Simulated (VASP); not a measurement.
# Nd2AlAs3 (P6mm) in VASP: a series of runs

Runs on Nd2AlAs3. Level: PBE. Tasks: single point.

All numbers are computed with VASP 6.6.1; they aren't measurements. Logs are shortened: lines on timing, memory, paths and dates and some standing lists are left out, and cuts for length are marked.

### 1 The cell of the first run

It takes space group P6mm (No. 183, hexagonal). The conventional cell has a = 6.115 Å, b = 6.115 Å, c = 4.516 Å, α = 90.00°, β = 90.00°, γ = 120.00°. Nd (site symmetry 3m) has 6 As at 2.86 to 2.87 Å and 3 Nd at 3.53 Å and 3 Al at 3.79 Å within 3.8 Å. Al (site symmetry 6mm) has 6 As at 3.18 Å and 6 Nd at 3.79 Å within 4.2 Å. As (site symmetry 2mm) has 4 Nd at 2.86 to 2.87 Å and 4 As at 3.06 Å and 2 Al at 3.18 Å within 3.8 Å.

### 2 Single point, PBE

Input file INCAR:

```
  ALGO = Normal
  EDIFF = 1E-7
  ENCUT = 520
  GGA = PE
  ISIF = 2
  ISMEAR = 0
  LASPH = True
  LCHARG = False
  LREAL = False
  LWAVE = False
  NBANDS = 32
  NELM = 100
  PREC = Accurate
  SIGMA = 0.1
```

Input file KPOINTS:

```
k-points
0
Gamma
  3 3 4
```

Input file POSCAR:

```
Nd2AlAs3
1.0
    6.1146465700      0.0000000000      0.0000000000
   -3.0573232800      5.2954392600      0.0000000000
    0.0000000000      0.0000000000      4.5161655100
Nd Al As
2 1 3
Direct
    0.6666666700      0.3333333300      0.4961477200
    0.3333333300      0.6666666700      0.4961477200
    0.0000000000      0.0000000000      0.1926302600
    0.0000000000      0.5000000000      0.9950230700
    0.5000000000      0.0000000000      0.9950230700
    0.5000000000      0.5000000000      0.9950230700
```

Potentials or basis: VASP PAW PBE potentials, release 64 (Nd, Al, As).

Run with:

```bash
> cat potpaw_PBE.64/Nd/POTCAR potpaw_PBE.64/Al/POTCAR potpaw_PBE.64/As/POTCAR > POTCAR
> mpirun -np 1 vasp_std > vasp.out
```

OUTCAR:

```text
EDIFF = 1E-7
   ENCUT = 520
   GGA = PE
   ISIF = 2
   ISMEAR = 0
   LASPH = True
   LREAL = False
   NELM = 100
   PREC = Accurate

 ion  position               nearest neighbor table
   1  0.667  0.333  0.496-   5 2.86   4 2.86   6 2.86   5 2.87   4 2.87   6 2.87   2 3.53   2 3.53
                             2 3.53
   2  0.333  0.667  0.496-   5 2.86   4 2.86   6 2.86   5 2.87   4 2.87   6 2.87   1 3.53   1 3.53
                             1 3.53
   3  0.000  0.000  0.193-
   4  0.000  0.500  0.995-   1 2.86   2 2.86   1 2.87   2 2.87
   5  0.500  0.000  0.995-   1 2.86   2 2.86   1 2.87   2 2.87
   6  0.500  0.500  0.995-   1 2.86   2 2.86   1 2.87   2 2.87

  LATTYP: Found a hexagonal cell.
 ALAT       =     6.1146465700
 C/A-ratio  =     0.7385816103

  Lattice vectors:

 A1 = (   6.1146465700,   0.0000000000,   0.0000000000)
 A2 = (  -3.0573232800,   5.2954392600,   0.0000000000)
 A3 = (   0.0000000000,   0.0000000000,   4.5161655100)

Analysis of symmetry for initial positions (statically):
=====================================================================
 Subroutine PRICEL returns:
 Original cell was already a primitive cell.

 Routine SETGRP: Setting up the symmetry group for a
 hexagonal supercell.

 Subroutine GETGRP returns: Found 12 space group operations
 (whereof 12 operations were pure point group operations)
 out of a pool of 24 trial point group operations.

The static configuration has the point symmetry C_6v.

Analysis of symmetry for dynamics (positions and initial velocities):
=====================================================================
 Subroutine PRICEL returns:
 Original cell was already a primitive cell.

 Routine SETGRP: Setting up the symmetry group for a
 hexagonal supercell.

 Subroutine GETGRP returns: Found 12 space group operations
 (whereof 12 operations were pure point group operations)
 out of a pool of 24 trial point group operations.

The dynamic configuration has the point symmetry C_6v.

 Subroutine INISYM returns: Found 12 space group operations
 (whereof 12 operations are pure point group operations),
 and found     1 'primitive' translations

----------------------------------------------------------------------------------------

                                     Primitive cell

  volume of cell :     146.2323

  direct lattice vectors                    reciprocal lattice vectors
     6.114646570  0.000000000  0.000000000     0.163541750  0.094420873  0.000000000
    -3.057323280  5.295439260  0.000000000     0.000000000  0.188841747  0.000000000
     0.000000000  0.000000000  4.516165510     0.000000000  0.000000000  0.221426783

  length of vectors
     6.114646570  6.114646563  4.516165510     0.188841747  0.188841747  0.221426783

  position of ions in fractional coordinates (direct lattice)
     0.666666670  0.333333330  0.496147720
     0.333333330  0.666666670  0.496147720
     0.000000000  0.000000000  0.192630260
     1.000000000  0.500000000  0.995023070
     0.500000000  0.000000000  0.995023070
     0.500000000  0.500000000  0.995023070

  ion indices of the primitive-cell ions
   primitive index   ion index
                 1           1
                 2           2
                 3           3
                 4           4
                 5           5
                 6           6

----------------------------------------------------------------------------------------

 KPOINTS: k-points

Automatic generation of k-mesh.
 Grid dimensions read from file:
 generate k-points for:    3    3    4

 Generating k-lattice:

  Cartesian coordinates                     Fractional coordinates (reciprocal lattice)
     0.054513917  0.031473624  0.000000000     0.333333333 -0.000000000  0.000000000
     0.000000000  0.062947249  0.000000000     0.000000000  0.333333333  0.000000000
     0.000000000  0.000000000  0.055356696     0.000000000  0.000000000  0.250000000

  Length of vectors
     0.062947249  0.062947249  0.055356696

  Shift w.r.t. Gamma in fractional coordinates (k-lattice)
     0.000000000  0.000000000  0.000000000

 Subroutine IBZKPT returns following result:
 ===========================================

 Found      9 irreducible k-points:

 Following reciprocal coordinates:
            Coordinates               Weight
  0.000000  0.000000  0.000000      1.000000
  0.333333  0.000000  0.000000      6.000000
  0.333333  0.333333  0.000000      2.000000
  0.000000  0.000000  0.250000      2.000000
  0.333333  0.000000  0.250000     12.000000
  0.333333  0.333333  0.250000      4.000000
  0.000000  0.000000  0.500000      1.000000
  0.333333  0.000000  0.500000      6.000000
  0.333333  0.333333  0.500000      2.000000
   k-points           NKPTS =      9   k-points in BZ     NKDIM =      9   number of bands    NBANDS=     32
   number of dos      NEDOS =    301   number of ions     NIONS =      6
   total plane-waves  NPLWV =  82944
   dimension x,y,z NGX =    48 NGY =   48 NGZ =   36
   dimension x,y,z NGXF=    96 NGYF=   96 NGZF=   72
   ions per type =               2   1   3
   NGX,Y,Z   is equivalent  to a cutoff of  13.05, 13.05, 13.25 a.u.
   NGXF,Y,Z  is equivalent  to a cutoff of  26.10, 26.10, 26.50 a.u.
 SYSTEM =  unknown system
   PREC   = accura    normal or accurate (medium, high low for compatibility)
   ISTART =      0    job   : 0-new  1-cont  2-samecut
   ICHARG =      2    charge: 1-file 2-atom 10-const
   ISPIN  =      1    spin polarized calculation?
   LNONCOLLINEAR =      F non collinear calculations
   LSORBIT =      F    spin-orbit coupling
   LASPH  =      T    aspherical Exc in radial PAW
   ENCUT  =  520.0 eV  38.22 Ry    6.18 a.u.  11.37 11.37  8.40*2*pi/ulx,y,z
   NELM   =    100;   NELMIN=  2; NELMDL= -5     # of ELM steps
   EDIFF  = 0.1E-06   stopping-criterion for ELM
   LREAL  =      F    real-space projection
   EDIFFG = 0.1E-05   stopping-criterion for IOM
   NSW    =      0    number of steps for IOM
   IBRION =     -1    ionic relax: 0-MD 1-quasi-New 2-CG
   NFREE  =      0    steps in history (QN), initial steepest desc. (CG)
   ISIF   =      2    stress and relaxation
   ISYM   =      2    0-nonsym 1-usesym 2-fastsym
   POTIM  = 0.5000    time-step for ionic-motion
   TEBEG  =    0.0;   TEEND  =   0.0 temperature during run
   PSTRESS=    0.0 pullay stress
   NELECT =      46.0000    total number of electrons
   NUPDOWN=      -1.0000    fix difference up-down
   EMIN   =  10.00;   EMAX   =-10.00  energy-range for DOS
   EFERMI =   0.00;   METHOD = LEGACY
   ISMEAR =     0;   SIGMA  =   0.10  broadening in eV -4-tet -1-fermi 0-gaus
   EFERMI_NEDOS =   21; number of points for ismear=-14 and -15
   IALGO  =     38    algorithm
   IMIX   =      4    mixing-type and parameters
     AMIX     =   0.40;   BMIX     =  1.00
     AMIX_MAG =   1.60;   BMIX_MAG =  1.00
  volume/ion in A,a.u.               =      24.37       164.47
  Fermi-wavevector in a.u.,A,eV,Ry     =   1.113388  2.103997 16.866216  1.239632
  Thomas-Fermi vector in A             =   2.249972
   LORBIT       =      0    0 simple, 1 ext, 2 COOP (PROOUT), +10 PAW based schemes
   GGA     = PE    functional components
   LHFCALC =     F    Hartree Fock is set to
   AEXX    =    0.0000 exact exchange contribution
   IVDW    =     0    specifies the selected vdW correction
   LEPSILON=     F    determine dielectric tensor
   LRPA    =     F    only Hartree local field effects (RPA)
 non-spin polarized calculation
 Gauss-broadening in eV      SIGMA  =   0.10
  energy-cutoff  :      520.00
  volume of cell :      146.23
 maximum number of plane-waves:      3951
 NGX is ok and might be reduce to    48
   NGX = 23   NGY = 23   NGZ = 17

 number of electron      45.9999998 magnetization

 Free energy of the ion-electron system (eV)
  ---------------------------------------------------
  ext. energy  EPLUGINS =         0.00000000
  ---------------------------------------------------
  free energy    TOTEN  =       -30.32176361 eV

  energy without entropy =      -30.09293892  energy(sigma->0) =      -30.20735126

 E-fermi :   5.1486     XC(G=0):  -9.9994

 val. band max:        5.1399756766   @ k =   0.3333   0.0000   0.5000
 cond. band min:       5.1542040680   @ k =   0.3333   0.0000   0.0000
 fundamental gap:      0.0142283914
 Fermi energy:         5.1486324710

 k-point     1 :       0.0000    0.0000    0.0000
  band No.  band energies     occupation
      1     -31.7012      2.00000
      2     -31.5919      2.00000
      3     -13.3812      2.00000
      4     -13.3812      2.00000
      5     -13.2335      2.00000
      6     -12.9637      2.00000
[... 24 lines left out ...]
     31       5.5040      0.00000
     32       5.5470      0.00000

 k-point     2 :       0.3333    0.0000    0.0000
  band No.  band energies     occupation
      1     -31.6784      2.00000
      2     -31.6152      2.00000
      3     -13.4196      2.00000
      4     -13.2798      2.00000
      5     -13.1778      2.00000
      6     -13.0221      2.00000
[... 24 lines left out ...]
     31       5.4962      0.00000
     32       5.5247      0.00000

 k-point     3 :       0.3333    0.3333    0.0000
  band No.  band energies     occupation
      1     -31.6469      2.00000
      2     -31.6469      2.00000
      3     -13.4592      2.00000
      4     -13.1007      2.00000
      5     -13.1007      2.00000
      6     -13.0691      2.00000
[... 24 lines left out ...]
     31       5.3926      0.00056
     32       5.5058      0.00000

 k-point     4 :       0.0000    0.0000    0.2500
  band No.  band energies     occupation
      1     -31.6980      2.00000
      2     -31.5886      2.00000
      3     -13.4631      2.00000
      4     -13.3454      2.00000
      5     -13.3454      2.00000
      6     -13.0772      2.00000
[... 129 lines left out ...]
     31       5.4456      0.00003
     32       5.5159      0.00000

 k-point     8 :       0.3333    0.0000    0.5000
  band No.  band energies     occupation
      1     -31.6718      2.00000
      2     -31.6086      2.00000
      3     -13.5680      2.00000
      4     -13.3440      2.00000
      5     -13.2910      2.00000
      6     -13.2097      2.00000
[... 24 lines left out ...]
     31       5.3979      0.00042
     32       5.4384      0.00004

 k-point     9 :       0.3333    0.3333    0.5000
  band No.  band energies     occupation
      1     -31.6403      2.00000
      2     -31.6403      2.00000
      3     -13.4310      2.00000
      4     -13.4310      2.00000
      5     -13.3797      2.00000
      6     -13.0114      2.00000
[... 24 lines left out ...]
     31       5.3298      0.01041
     32       5.4692      0.00001

------------------------ aborting loop because EDIFF is reached ----------------------------------------

  FORCE on cell =-STRESS in cart. coord.  units (eV):
  Direction    XX          YY          ZZ          XY          YZ          ZX
  --------------------------------------------------------------------------------------
  -------------------------------------------------------------------------------------
  Total        2.7019006      2.7019006      0.5069653      0.0000000      0.0000000      0.0000000
  in kB       29.6030700     29.6030700      5.5545077      0.0000000      0.0000000      0.0000000
  external PRESSURE =      21.5868826 kB  Pullay stress =       0.0000000 kB

 VOLUME and BASIS-vectors are now :
 -----------------------------------------------------------------------------
  energy-cutoff  :      520.00
  volume of cell :      146.23
      direct lattice vectors                 reciprocal lattice vectors
     6.114646570  0.000000000  0.000000000     0.163541750  0.094420873  0.000000000
    -3.057323280  5.295439260  0.000000000     0.000000000  0.188841747  0.000000000
     0.000000000  0.000000000  4.516165510     0.000000000  0.000000000  0.221426783

 POSITION                                       TOTAL-FORCE (eV/Angst)
 -----------------------------------------------------------------------------------
      3.05732      1.76515      2.24069        -0.000000      0.000000     -0.163220
     -0.00000      3.53029      2.24069         0.000000     -0.000000     -0.163220
      0.00000      0.00000      0.86995        -0.000000     -0.000000      0.012330
     -1.52866      2.64772      4.49369        -0.000000     -0.000000      0.104703
      3.05732      0.00000      4.49369        -0.000000     -0.000000      0.104703
      1.52866      2.64772      4.49369        -0.000000     -0.000000      0.104703
 -----------------------------------------------------------------------------------
    total drift:                                0.000000      0.000000     -0.001883

  FREE ENERGIE OF THE ION-ELECTRON SYSTEM (eV)
  ---------------------------------------------------
  free  energy   TOTEN  =       -30.3217636123 eV

  energy  without entropy=      -30.0929389159  energy(sigma->0) =      -30.20735126
```

Run time: 2.9 min. Hardware: 1 thread of Intel Xeon Platinum 8259CL at 2.50GHz (Skylake/Cascade Lake), shared host; peak memory 0.3 GiB.

Results:

* Free energy: -30.3218 eV
* Pressure: 2.2 GPa
* Largest force: 0.163 eV/Å
* Band gap on the k mesh: zero (band 23 reaches 5.24 eV, above the bottom of band 24 at 5.16 eV)

Forces on the atoms (eV/Å):
```
Nd   0.000  0.000 -0.163
Nd   0.000  0.000 -0.163
Al   0.000  0.000  0.012
As   0.000  0.000  0.105
As   0.000  0.000  0.105
As   0.000  0.000  0.105
```

Stress tensor (GPa, compression positive):
```
2.96 0.00 0.00
0.00 2.96 0.00
0.00 0.00 0.56
```

Levels at points of the mesh, in eV from the Fermi level:
```
           k point  band 18  band 19  band 20  band 21  band 22  band 23  band 24  band 25  band 26  band 27
(0.00, 0.00, 0.00)    -1.28    -0.26    -0.26    -0.26    -0.16     0.05     0.05     0.08     0.08     0.22
(0.00, 0.00, 0.50)    -1.40    -0.26    -0.07     0.03     0.03     0.09     0.09     0.09     0.09     0.11
```

Caveat: the k points lie up to 0.40 Å⁻¹ apart; spin-orbit coupling is left out, which moves the levels of the heavy elements; without U or exact exchange the f levels are misplaced, which can close gaps and shift moments and volumes. Spin polarisation is off, so any magnetic state and its effect on volume and gap are missing.

### 3 Single point, PBE

This run uses another cell than the first one, of 28.60 Å³/atom, 1.174 times its volume.

Input file INCAR:

```
ALGO = Normal ; EDIFF = 1E-6
ENCUT = 520 ; GGA = PE
ISIF = 2 ; ISMEAR = 0
LASPH = T ; LCHARG = F
LREAL = F ; LWAVE = F
NBANDS = 32 ; NELM = 100
PREC = Accurate ; SIGMA = 0.1
```

KPOINTS is that of step 2.

Input file POSCAR:

```
Nd2AlAs3
1.0
    6.7007072320     -0.0000000032      0.0000000000
   -3.3503536133      5.8029826878      0.0000000000
    0.0000000000      0.0000000000      4.4135322511
Nd Al As
2 1 3
Direct
    0.6666666667      0.3333333333      0.5124239403
    0.3333333333      0.6666666667      0.5124239403
    0.0000000000      0.0000000000      0.1145374180
    0.0000000000      0.5000000000      1.0102032038
    0.5000000000      0.0000000000      1.0102032038
    0.5000000000      0.5000000000      1.0102032038
```

Potentials or basis: VASP PAW PBE potentials, release 64 (Nd, Al, As).

Run with:

```bash
> cat potpaw_PBE.64/Nd/POTCAR potpaw_PBE.64/Al/POTCAR potpaw_PBE.64/As/POTCAR > POTCAR
> mpirun -np 1 vasp_std > vasp.out
```

Wall time 4.9 min (1 thread of Intel Xeon Platinum 8259CL at 2.50GHz (Skylake/Cascade Lake), shared host); peak memory 0.31 GiB.

Results (log left out):

```
Free energy            : -30.4863 eV
Pressure               : -3.0 GPa
Largest force          : 0.087 eV/Å
Band gap on the k mesh : zero (band 23 reaches 3.85 eV, above the bottom of band 24 at 3.79 eV)
```

Forces in eV/Å, atoms in the order of the input:
```
Nd   0.000  0.000 -0.087
Nd   0.000  0.000 -0.087
Al   0.000  0.000 -0.085
As   0.000  0.000  0.087
As   0.000  0.000  0.087
As   0.000  0.000  0.087
```

Stress tensor (GPa, compression positive):
```
-1.76  0.00  0.00
 0.00 -1.76  0.00
 0.00  0.00 -5.48
```

Levels at points of the mesh, in eV from the Fermi level:
```csv
k point,band 18,band 19,band 20,band 21,band 22,band 23,band 24,band 25,band 26,band 27
"(0.00, 0.00, 0.00)",-0.96,-0.32,-0.32,-0.21,-0.12,0.01,0.01,0.09,0.09,0.10
"(0.00, 0.00, 0.50)",-1.58,-0.15,-0.15,-0.10,-0.07,0.04,0.04,0.06,0.06,0.09
```

Caveat: the k points lie up to 0.36 Å⁻¹ apart; spin-orbit coupling is left out, which moves the levels of the heavy elements; without U or exact exchange the f levels are misplaced, which can close gaps and shift moments and volumes. Spin polarisation is off, so any magnetic state and its effect on volume and gap are missing.

### 4 Single point, PBE

This run uses another cell than the first one, of 28.56 Å³/atom, 1.172 times its volume.

Input file INCAR:

```
PREC = Accurate
ENCUT = 520
EDIFF = 1E-7
ISMEAR = 0
SIGMA = 0.1
LREAL = F
LASPH = T
NELM = 100
ALGO = Normal
ISIF = 2
LWAVE = F
LCHARG = F
GGA = PE
NBANDS = 32
```

Input file KPOINTS:

```
regular mesh
0
Gamma
  6 6 8
```

Input file POSCAR:

```
Nd2AlAs3
1.0
    6.6877627493      0.0000000000      0.0000000000
   -3.3438813746      5.7917724354      0.0000000000
    0.0000000000      0.0000000000      4.4242964064
Nd Al As
2 1 3
Direct
    0.6666666667      0.3333333333      0.5037319683
    0.3333333333      0.6666666667      0.5037319683
    0.0000000000      0.0000000000      0.1538243086
    0.0000000000      0.5000000000      0.0029022216
    0.5000000000      0.0000000000      0.0029022216
    0.5000000000      0.5000000000      0.0029022216
```

Run with:

```bash
> cat potpaw_PBE.64/Nd/POTCAR potpaw_PBE.64/Al/POTCAR potpaw_PBE.64/As/POTCAR > POTCAR
> mpirun -np 1 vasp_std > vasp.out
```

Run time: 16 min. Hardware: 1 thread of Intel Xeon Platinum 8259CL at 2.50GHz (Skylake/Cascade Lake), shared host; peak memory 0.41 GiB.

It converged, with:

```yaml
Free_energy: -30.4184 eV
Pressure: -3.1 GPa
Largest_force: 0.051 eV/Å
Band_gap_on_the_k_mesh: zero (band 23 reaches 3.88 eV, above the bottom of band 24 at 3.84 eV)
```

Forces in eV/Å, atoms in the order of the input:
```
Nd   0.000  0.000 -0.040
Nd   0.000  0.000 -0.040
Al   0.000  0.000 -0.051
As   0.000  0.000  0.044
As   0.000  0.000  0.044
As   0.000  0.000  0.044
```

Stress tensor (GPa, compression positive):
```
-1.90  0.00  0.00
 0.00 -1.90  0.00
 0.00  0.00 -5.43
```

Levels at points of the mesh, in eV from the Fermi level:
```csv
k point,band 19,band 20,band 21,band 22,band 23,band 24,band 25,band 26
"(0.00, 0.00, 0.00)",-0.33,-0.33,-0.21,-0.12,0.01,0.01,0.09,0.09
"(0.50, 0.00, 0.00)",-1.26,-0.78,-0.23,-0.15,0.01,0.06,0.09,0.11
"(0.00, 0.00, 0.50)",-0.15,-0.15,-0.11,-0.07,0.05,0.05,0.06,0.06
"(0.50, 0.00, 0.50)",-1.63,-1.12,-0.04,-0.03,-0.01,0.00,0.04,0.05
```

Caveat: spin-orbit coupling is left out, which moves the levels of the heavy elements; without U or exact exchange the f levels are misplaced, which can close gaps and shift moments and volumes. Spin polarisation is off, so any magnetic state and its effect on volume and gap are missing.

### 5 Summary

| cell | k mesh | gap on the mesh (eV) | pressure (GPa) | largest force (eV/Å) |
| --- | --- | --- | --- | --- |
| a = 6.115, b = 6.115, c = 4.516 Å, angles 90.0, 90.0, 120.0°, 6 atoms | 3 × 3 × 4 | none | 2.2 | 0.16 |
| a = 6.701, b = 6.701, c = 4.414 Å, angles 90.0, 90.0, 120.0°, 6 atoms | 3 × 3 × 4 | none | -3.0 | 0.09 |
| a = 6.688, b = 6.688, c = 4.424 Å, angles 90.0, 90.0, 120.0°, 6 atoms | 6 × 6 × 8 | none | -3.1 | 0.05 |

Alike in all rows: task single point; level PBE; potentials or basis VASP PAW PBE potentials, release 64 (Nd, Al, As); no spin polarisation; cutoff (eV) 520; smearing gaussian 0.1 eV.

Caveats: some runs use coarse meshes; spin-orbit coupling is left out, which moves the levels of the heavy elements; without U or exact exchange the f levels are misplaced, which can close gaps and shift moments and volumes.

Absolute energies hang on the potentials; compare differences alone.
